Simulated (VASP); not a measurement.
# GaSb (F-43m) in VASP: further runs

The runs below take GaSb through single point, with PBEsol.

All numbers are computed with VASP 6.6.1; they aren't measurements. Logs are shortened: lines on timing, memory, paths and dates and some standing lists are left out, and cuts for length are marked.

## Step 1: The cell of the first run

The structure is cubic, space group F-43m (No. 216). The conventional cell has a = 6.111 Å, b = 6.111 Å, c = 6.111 Å, α = 90.00°, β = 90.00°, γ = 90.00°. Ga (site symmetry -43m) has 4 Sb at 2.65 Å within 3.5 Å. Sb (site symmetry -43m) has 4 Ga at 2.65 Å within 3.5 Å.

## Step 2: Single point, PBEsol

Contents of INCAR:

```
ALGO = Normal
EDIFF = 1E-6
ENCUT = 500
GGA = PS
GGA_COMPAT = False
ISIF = 2
ISMEAR = 0
LASPH = True
LCHARG = False
LREAL = False
LWAVE = False
NBANDS = 16
NELM = 120
PREC = Accurate
SIGMA = 0.01
```

Contents of KPOINTS:

```
k-points
0
Gamma
  10 10 10
```

Contents of POSCAR:

```
GaSb
1.0
    0.0000000000      3.0556704717      3.0556704717
    3.0556704717      0.0000000000      3.0556704717
    3.0556704717      3.0556704717      0.0000000000
Ga Sb
1 1
Direct
    0.0000000000      0.0000000000      0.0000000000
    0.2500000000      0.2500000000      0.2500000000
```

Potentials or basis: VASP PAW PBE potentials, release 64 (Ga_d, Sb).

Run with:

```console
cat potpaw_PBE.64/Ga_d/POTCAR potpaw_PBE.64/Sb/POTCAR > POTCAR
mpirun -np 1 vasp_std > vasp.out
```

OUTCAR:

```text
EDIFF = 1E-6
   ENCUT = 500
   GGA = PS
   ISIF = 2
   ISMEAR = 0
   LASPH = True
   LREAL = False
   NELM = 120
   PREC = Accurate

 ion  position               nearest neighbor table
   1  0.000  0.000  0.000-   2 2.65   2 2.65   2 2.65   2 2.65
   2  0.250  0.250  0.250-   1 2.65   1 2.65   1 2.65   1 2.65

  LATTYP: Found a face centered cubic cell.
 ALAT       =     6.1113409434

  Lattice vectors:

 A1 = (   0.0000000000,   3.0556704717,   3.0556704717)
 A2 = (   3.0556704717,   0.0000000000,   3.0556704717)
 A3 = (   3.0556704717,   3.0556704717,   0.0000000000)

Analysis of symmetry for initial positions (statically):
=====================================================================
 Subroutine PRICEL returns:
 Original cell was already a primitive cell.

 Routine SETGRP: Setting up the symmetry group for a
 face centered cubic supercell.

 Subroutine GETGRP returns: Found 24 space group operations
 (whereof 24 operations were pure point group operations)
 out of a pool of 48 trial point group operations.

The static configuration has the point symmetry T_d .

Analysis of symmetry for dynamics (positions and initial velocities):
=====================================================================
 Subroutine PRICEL returns:
 Original cell was already a primitive cell.

 Routine SETGRP: Setting up the symmetry group for a
 face centered cubic supercell.

 Subroutine GETGRP returns: Found 24 space group operations
 (whereof 24 operations were pure point group operations)
 out of a pool of 48 trial point group operations.

The dynamic configuration has the point symmetry T_d .

 Subroutine INISYM returns: Found 24 space group operations
 (whereof 24 operations are pure point group operations),
 and found     1 'primitive' translations

----------------------------------------------------------------------------------------

                                     Primitive cell

  volume of cell :      57.0623

  direct lattice vectors                    reciprocal lattice vectors
     0.000000000  3.055670472  3.055670472    -0.163630210  0.163630210  0.163630210
     3.055670472  0.000000000  3.055670472     0.163630210 -0.163630210  0.163630210
     3.055670472  3.055670472  0.000000000     0.163630210  0.163630210 -0.163630210

  length of vectors
     4.321370623  4.321370623  4.321370623     0.283415837  0.283415837  0.283415837

  position of ions in fractional coordinates (direct lattice)
     0.000000000  0.000000000  0.000000000
     0.250000000  0.250000000  0.250000000

  ion indices of the primitive-cell ions
   primitive index   ion index
                 1           1
                 2           2

----------------------------------------------------------------------------------------

 KPOINTS: k-points

Automatic generation of k-mesh.
 Grid dimensions read from file:
 generate k-points for:   10   10   10

 Generating k-lattice:

  Cartesian coordinates                     Fractional coordinates (reciprocal lattice)
    -0.016363021  0.016363021  0.016363021     0.100000000  0.000000000  0.000000000
     0.016363021 -0.016363021  0.016363021     0.000000000  0.100000000  0.000000000
     0.016363021  0.016363021 -0.016363021     0.000000000  0.000000000  0.100000000

  Length of vectors
     0.028341584  0.028341584  0.028341584

  Shift w.r.t. Gamma in fractional coordinates (k-lattice)
     0.000000000  0.000000000  0.000000000

 Subroutine IBZKPT returns following result:
 ===========================================

 Found     47 irreducible k-points:

 Following reciprocal coordinates:
            Coordinates               Weight
  0.000000  0.000000  0.000000      1.000000
  0.100000  0.000000  0.000000      8.000000
  0.200000  0.000000  0.000000      8.000000
  0.300000  0.000000  0.000000      8.000000
  0.400000  0.000000  0.000000      8.000000
  0.500000  0.000000  0.000000      4.000000
[... 16 lines left out ...]
  0.300000  0.300000  0.000000      6.000000
  0.400000  0.300000  0.000000     24.000000
 [... further k-points ...]
   k-points           NKPTS =     47   k-points in BZ     NKDIM =     47   number of bands    NBANDS=     16
   number of dos      NEDOS =    301   number of ions     NIONS =      2
   total plane-waves  NPLWV =  32768
   dimension x,y,z NGX =    32 NGY =   32 NGZ =   32
   dimension x,y,z NGXF=    64 NGYF=   64 NGZF=   64
   ions per type =               1   1
   NGX,Y,Z   is equivalent  to a cutoff of  12.31, 12.31, 12.31 a.u.
   NGXF,Y,Z  is equivalent  to a cutoff of  24.62, 24.62, 24.62 a.u.
 SYSTEM =  unknown system
   PREC   = accura    normal or accurate (medium, high low for compatibility)
   ISTART =      0    job   : 0-new  1-cont  2-samecut
   ICHARG =      2    charge: 1-file 2-atom 10-const
   ISPIN  =      1    spin polarized calculation?
   LNONCOLLINEAR =      F non collinear calculations
   LSORBIT =      F    spin-orbit coupling
   LASPH  =      T    aspherical Exc in radial PAW
   ENCUT  =  500.0 eV  36.75 Ry    6.06 a.u.   7.88  7.88  7.88*2*pi/ulx,y,z
   NELM   =    120;   NELMIN=  2; NELMDL= -5     # of ELM steps
   EDIFF  = 0.1E-05   stopping-criterion for ELM
   LREAL  =      F    real-space projection
   EDIFFG = 0.1E-04   stopping-criterion for IOM
   NSW    =      0    number of steps for IOM
   IBRION =     -1    ionic relax: 0-MD 1-quasi-New 2-CG
   NFREE  =      0    steps in history (QN), initial steepest desc. (CG)
   ISIF   =      2    stress and relaxation
   ISYM   =      2    0-nonsym 1-usesym 2-fastsym
   POTIM  = 0.5000    time-step for ionic-motion
   TEBEG  =    0.0;   TEEND  =   0.0 temperature during run
   PSTRESS=    0.0 pullay stress
   NELECT =      18.0000    total number of electrons
   NUPDOWN=      -1.0000    fix difference up-down
   EMIN   =  10.00;   EMAX   =-10.00  energy-range for DOS
   EFERMI =   0.00;   METHOD = LEGACY
   ISMEAR =     0;   SIGMA  =   0.01  broadening in eV -4-tet -1-fermi 0-gaus
   EFERMI_NEDOS =   21; number of points for ismear=-14 and -15
   IALGO  =     38    algorithm
   IMIX   =      4    mixing-type and parameters
     AMIX     =   0.40;   BMIX     =  1.00
     AMIX_MAG =   1.60;   BMIX_MAG =  1.00
  volume/ion in A,a.u.               =      28.53       192.54
  Fermi-wavevector in a.u.,A,eV,Ry     =   1.114421  2.105950 16.897529  1.241933
  Thomas-Fermi vector in A             =   2.251015
   LORBIT       =      0    0 simple, 1 ext, 2 COOP (PROOUT), +10 PAW based schemes
   GGA     = PS    functional components
   LHFCALC =     F    Hartree Fock is set to
   AEXX    =    0.0000 exact exchange contribution
   IVDW    =     0    specifies the selected vdW correction
   LEPSILON=     F    determine dielectric tensor
   LRPA    =     F    only Hartree local field effects (RPA)
 non-spin polarized calculation
 Gauss-broadening in eV      SIGMA  =   0.01
  energy-cutoff  :      500.00
  volume of cell :       57.06
 maximum number of plane-waves:      1460
   NGX = 15   NGY = 15   NGZ = 15

 number of electron      17.9999985 magnetization

 Free energy of the ion-electron system (eV)
  ---------------------------------------------------
  ext. energy  EPLUGINS =         0.00000000
  ---------------------------------------------------
  free energy    TOTEN  =        -8.15331363 eV

  energy without entropy =       -8.15330205  energy(sigma->0) =       -8.15330784

 E-fermi :   4.7733     XC(G=0):  -9.2810

 val. band max:        4.7638668437   @ k =   0.0000   0.0000   0.0000
 cond. band min:       4.7776579079   @ k =   0.0000   0.0000   0.0000
 fundamental gap:      0.0137910642
 Fermi energy:         4.7733381146

 k-point     1 :       0.0000    0.0000    0.0000
  band No.  band energies     occupation
      1     -10.2403      2.00000
      2     -10.2403      2.00000
      3     -10.2403      2.00000
      4     -10.1895      2.00000
      5     -10.1895      2.00000
      6      -6.7626      2.00000
[... 8 lines left out ...]
     15      13.3706      0.00000
     16      13.3706      0.00000

 k-point     2 :       0.1000    0.0000    0.0000
  band No.  band energies     occupation
      1     -10.2432      2.00000
      2     -10.2391      2.00000
      3     -10.2391      2.00000
      4     -10.1896      2.00000
      5     -10.1896      2.00000
      6      -6.6591      2.00000
[... 8 lines left out ...]
     15      12.6947      0.00000
     16      12.6947      0.00000

 k-point     3 :       0.2000    0.0000    0.0000
  band No.  band energies     occupation
      1     -10.2505      2.00000
      2     -10.2361      2.00000
      3     -10.2361      2.00000
      4     -10.1899      2.00000
      5     -10.1899      2.00000
      6      -6.3578      2.00000
[... 8 lines left out ...]
     15      12.2595      0.00000
     16      12.2595      0.00000

 k-point     4 :       0.3000    0.0000    0.0000
  band No.  band energies     occupation
      1     -10.2594      2.00000
      2     -10.2326      2.00000
      3     -10.2326      2.00000
      4     -10.1898      2.00000
      5     -10.1898      2.00000
      6      -5.8958      2.00000
[... 8 lines left out ...]
     15      12.5669      0.00000
     16      12.5669      0.00000

 k-point     5 :       0.4000    0.0000    0.0000
  band No.  band energies     occupation
      1     -10.2665      2.00000
      2     -10.2302      2.00000
      3     -10.2302      2.00000
      4     -10.1895      2.00000
      5     -10.1894      2.00000
      6      -5.3849      2.00000
[... 8 lines left out ...]
     15      13.5776      0.00000
     16      13.5776      0.00000

 k-point     6 :       0.5000    0.0000    0.0000
  band No.  band energies     occupation
      1     -10.2691      2.00000
      2     -10.2294      2.00000
      3     -10.2294      2.00000
      4     -10.1892      2.00000
      5     -10.1892      2.00000
      6      -5.1233      2.00000
[... 8 lines left out ...]
     15      14.6302      0.00000
     16      14.6302      0.00000

 k-point     7 :       0.1000    0.1000    0.0000
  band No.  band energies     occupation
      1     -10.2454      2.00000
      2     -10.2380      2.00000
      3     -10.2380      2.00000
      4     -10.1904      2.00000
      5     -10.1891      2.00000
      6      -6.6244      2.00000
[... 8 lines left out ...]
     15      11.8615      0.00000
     16      13.4991      0.00000

 k-point     8 :       0.2000    0.1000    0.0000
  band No.  band energies     occupation
      1     -10.2516      2.00000
      2     -10.2355      2.00000
      3     -10.2350      2.00000
      4     -10.1913      2.00000
      5     -10.1888      2.00000
      6      -6.3879      2.00000
[... 8 lines left out ...]
     15      12.1266      0.00000
     16      13.1571      0.00000

 k-point     9 :       0.3000    0.1000    0.0000
  band No.  band energies     occupation
      1     -10.2594      2.00000
      2     -10.2326      2.00000
      3     -10.2314      2.00000
      4     -10.1918      2.00000
      5     -10.1887      2.00000
      6      -5.9748      2.00000
[... 8 lines left out ...]
     15      12.6304      0.00000
     16      13.2443      0.00000
[... 172 lines left out ...]
 k-point    19 :       0.5000    0.2000    0.0000
  band No.  band energies     occupation
      1     -10.2737      2.00000
      2     -10.2259      2.00000
      3     -10.2241      2.00000
      4     -10.1936      2.00000
      5     -10.1883      2.00000
      6      -4.9289      2.00000
[... 8 lines left out ...]
     15      14.6478      0.00000
     16      14.7239      0.00000

 k-point    20 :      -0.4000    0.2000    0.0000
  band No.  band energies     occupation
      1     -10.2732      2.00000
      2     -10.2262      2.00000
      3     -10.2249      2.00000
      4     -10.1918      2.00000
      5     -10.1897      2.00000
      6      -4.8525      2.00000
[... 8 lines left out ...]
     15      13.1821      0.00000
     16      14.2149      0.00000

 k-point    21 :      -0.3000    0.2000    0.0000
  band No.  band energies     occupation
      1     -10.2692      2.00000
      2     -10.2275      2.00000
      3     -10.2274      2.00000
      4     -10.1910      2.00000
      5     -10.1903      2.00000
      6      -5.2353      2.00000
[... 8 lines left out ...]
     15      13.1498      0.00000
     16      14.7427      0.00000

 k-point    22 :      -0.2000    0.2000    0.0000
  band No.  band energies     occupation
      1     -10.2628      2.00000
      2     -10.2312      2.00000
      3     -10.2295      2.00000
      4     -10.1915      2.00000
      5     -10.1895      2.00000
      6      -5.7320      2.00000
[... 8 lines left out ...]
     15      13.5070      0.00000
     16      14.0442      0.00000

 k-point    23 :       0.3000    0.3000    0.0000
  band No.  band energies     occupation
      1     -10.2721      2.00000
      2     -10.2240      2.00000
      3     -10.2240      2.00000
      4     -10.1970      2.00000
      5     -10.1867      2.00000
      6      -5.5734      2.00000
[... 8 lines left out ...]
     15      14.5288      0.00000
     16      14.6897      0.00000

 k-point    24 :       0.4000    0.3000    0.0000
  band No.  band energies     occupation
      1     -10.2774      2.00000
      2     -10.2214      2.00000
      3     -10.2209      2.00000
      4     -10.1982      2.00000
      5     -10.1864      2.00000
      6      -5.1429      2.00000
[... 8 lines left out ...]
     15      15.1086      0.00000
     16      15.1476      0.00000

 [... further k-points ...]
[... 5 lines left out ...]
  --------------------------------------------------------------------------------------
  -------------------------------------------------------------------------------------
  Total        0.0268803      0.0268803      0.0268803      0.0000000     -0.0000000      0.0000000
  in kB        0.7547370      0.7547370      0.7547370      0.0000000     -0.0000000      0.0000000
  external PRESSURE =       0.7547370 kB  Pullay stress =       0.0000000 kB

 VOLUME and BASIS-vectors are now :
 -----------------------------------------------------------------------------
  energy-cutoff  :      500.00
  volume of cell :       57.06
      direct lattice vectors                 reciprocal lattice vectors
     0.000000000  3.055670472  3.055670472    -0.163630210  0.163630210  0.163630210
     3.055670472  0.000000000  3.055670472     0.163630210 -0.163630210  0.163630210
     3.055670472  3.055670472  0.000000000     0.163630210  0.163630210 -0.163630210

 POSITION                                       TOTAL-FORCE (eV/Angst)
 -----------------------------------------------------------------------------------
      0.00000      0.00000      0.00000        -0.000000     -0.000000     -0.000000
      1.52784      1.52784      1.52784         0.000000      0.000000      0.000000
 -----------------------------------------------------------------------------------
    total drift:                                0.000000      0.000000      0.000000

  FREE ENERGIE OF THE ION-ELECTRON SYSTEM (eV)
  ---------------------------------------------------
  free  energy   TOTEN  =        -8.1533136332 eV

  energy  without entropy=       -8.1533020501  energy(sigma->0) =       -8.15330784
```

Run time: 23 s. Hardware: 1 thread of Intel Xeon 8481C, shared host; peak memory 0.2 GiB.

Results:

```yaml
Free_energy: -8.1533 eV
Pressure: 0.1 GPa
Band_gap_on_the_k_mesh: 0.01 eV
```

Caveat: semilocal functionals underestimate gaps, and a narrow one can read as zero; the PAW data sets were made with another functional, which shifts forces and pressure a little; spin-orbit coupling is left out, which moves the levels of the heavy elements.

(Continued in part 2 of 2.)
